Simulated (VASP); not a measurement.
**In3GaAsP3: single point with PBEsol**

The system is In3GaAsP3.

```xyz
64
Lattice="11.6365 0.0000 0.0000 0.0000 11.6365 0.0000 0.0000 0.0000 11.6365" Properties=species:S:1:pos:R:3 pbc="T T T"
In    0.0934    0.0042    0.0590
In    0.0383    5.7506   11.6198
In    0.0654    5.8130    5.8097
In    5.7635    0.0645    0.0141
In    5.8135    5.8674   11.5836
In    2.9230    8.7112   11.6152
In    2.9536    8.7800    5.8230
In    8.7353    2.9501    0.0216
In    8.6893    2.9333    5.8214
In    8.7470    8.6989    0.0144
In    8.6411    8.7157    5.8267
In    2.9298    0.0315    8.6851
In    2.9214    5.8014    2.9555
In    2.9344    5.7488    8.6990
In    8.6929   11.6050    2.9346
In    8.7319   11.6286    8.6839
In    8.7120    5.8180    2.9535
In    8.6650    5.8624    8.7318
In    0.1164    2.9133    2.8964
In    0.0326    8.7860    2.9555
In    0.0416    8.7062    8.7404
In    5.7663    2.8635    3.0040
In    5.7209    2.9543    8.7079
In    5.8222    8.7016    2.9957
Ga    0.1386    0.0679    5.8108
Ga    5.7009   11.5814    5.7873
Ga    5.7567    5.7946    5.8332
Ga    2.8543    2.8346   11.5955
Ga    2.9179    2.8612    5.8180
Ga    2.8814    0.0910    3.0037
Ga    0.1328    2.8801    8.6936
Ga    5.7599    8.6811    8.6175
P     1.6335    1.4554    1.4767
P     1.4604    1.5265    7.1996
P     1.4580    7.2610    1.4723
P     1.5039    7.2777    7.2705
P     7.2734    1.4735    1.4842
P     7.2603    7.2713    1.4781
P     7.0858    7.2332    7.2434
P     4.3254    4.3353    7.0950
P     4.4760   10.1930    7.2773
P    10.2033    4.3621    1.5056
P    10.1841   10.1896    1.4600
P     4.2637    1.3703    4.4747
P     4.2620    1.5391   10.2257
P     4.4162    7.1922    4.4597
P     4.4088    7.3388   10.0553
P    10.1861    7.2849    4.3872
P    10.2021    7.2459   10.1821
P     1.5691    4.2755    4.4533
P     1.4873    4.1931   10.1651
P     1.4986   10.3504    4.3851
P     1.4884   10.1885   10.1637
P     7.1667    4.4508    4.4520
P     7.2463    4.3562   10.1650
P     7.1624   10.2607    4.4518
As    7.1142    1.3706    7.1794
As    4.2774    4.2691    1.3483
As    4.2662   10.2590    1.5970
As   10.2685    4.3124    7.3715
As   10.3092   10.2388    7.1572
As   10.2756    1.4051    4.4131
As   10.2969    1.5214   10.1201
As    7.1575   10.0794   10.0936
```

```
Program                : VASP 6.6.1
Task                   : single point
Functional             : PBEsol
Potentials or basis    : VASP PAW PBE potentials, release 64 (In_d, Ga_d, P, As)
Cutoff                 : 520 eV
k mesh                 : 1 × 1 × 1, shifted
Occupations            : fermi-dirac, width 0.05 eV
Spin                   : no spin polarisation
Dipole correction      : no
Further INCAR settings : LREAL = Auto; ALGO = Normal; EDIFF = 1e-06; NBANDS = 326; ISYM = 0
```

```yaml
Pressure: 0.0 GPa
Largest_force: 0.090 eV/Å
Band_gap_on_the_k_mesh: 1.41 eV
```

Forces in eV/Å, atoms in the order of the input:
```
In  -0.010 -0.020 -0.004
In  -0.022 -0.014 -0.021
In  -0.013 -0.004 -0.020
In  -0.028 -0.028 -0.052
In  -0.022 -0.025 -0.016
In  -0.016 -0.010 -0.015
In   0.002 -0.014 -0.009
In  -0.034 -0.028 -0.023
In  -0.026 -0.004 -0.001
In  -0.013 -0.019 -0.011
In  -0.008 -0.014 -0.010
In  -0.029 -0.012 -0.001
In  -0.012 -0.021 -0.011
In  -0.010 -0.020 -0.013
In  -0.003 -0.029 -0.025
In  -0.012 -0.010 -0.007
In  -0.034 -0.023 -0.038
In  -0.020 -0.011 -0.034
In  -0.007 -0.013 -0.015
In  -0.015 -0.003 -0.018
In  -0.018 -0.011 -0.023
In  -0.019  0.000 -0.011
In  -0.022 -0.023 -0.024
In  -0.012 -0.022 -0.026
Ga  -0.005 -0.014  0.023
Ga  -0.007 -0.004 -0.015
Ga  -0.022 -0.015  0.024
Ga  -0.024 -0.002 -0.013
Ga   0.015  0.004  0.001
Ga  -0.009  0.000  0.000
Ga   0.014 -0.022 -0.008
Ga  -0.018 -0.014 -0.020
P    0.003 -0.019  0.000
P    0.010  0.025  0.002
P    0.020  0.005  0.026
P    0.010  0.029  0.005
P    0.029  0.031  0.006
P    0.014  0.013  0.029
P    0.016  0.008  0.038
P    0.036  0.024  0.010
P    0.011 -0.030 -0.007
P    0.021  0.024  0.039
P    0.012  0.021  0.010
P    0.004  0.016  0.036
P    0.004  0.016  0.007
P    0.011  0.001  0.006
P    0.007 -0.010 -0.002
P    0.035  0.016  0.018
P    0.009  0.040  0.024
P    0.013  0.005  0.007
P    0.050  0.000  0.037
P   -0.016  0.009 -0.019
P    0.022  0.024  0.021
P    0.003  0.003 -0.004
P    0.010  0.016  0.017
P   -0.006  0.009  0.009
As   0.031  0.045  0.037
As   0.045  0.053  0.017
As  -0.010  0.010  0.020
As  -0.015 -0.009  0.008
As   0.018  0.013 -0.016
As   0.010  0.006  0.000
As  -0.008  0.002  0.007
As   0.058  0.051  0.047
```

Stress tensor (GPa, compression positive):
```
 0.06  0.07  0.07
 0.07  0.02  0.05
 0.07  0.05 -0.01
```

Levels at points of the mesh, in eV from the valence-band top:
```
           k point  band 284  band 285  band 286  band 287  band 288  band 289  band 290  band 291  band 292  band 293
(0.25, 0.25, 0.25)     -0.48     -0.43     -0.39     -0.01      0.00      1.47      1.66      1.93      1.99      2.03
```

Wall time 7.7 min on 1 × NVIDIA H100 80GB with 1 thread of AMD EPYC 7R13 Processor (Zen 3) (shared host), peak memory 2.7 GiB.

Caveat: the PAW data sets were made with another functional, which shifts forces and pressure a little; spin-orbit coupling is left out, which moves the levels of the heavy elements; a shifted mesh leaves out Γ, where band edges can lie. A k mesh can miss the band edges.
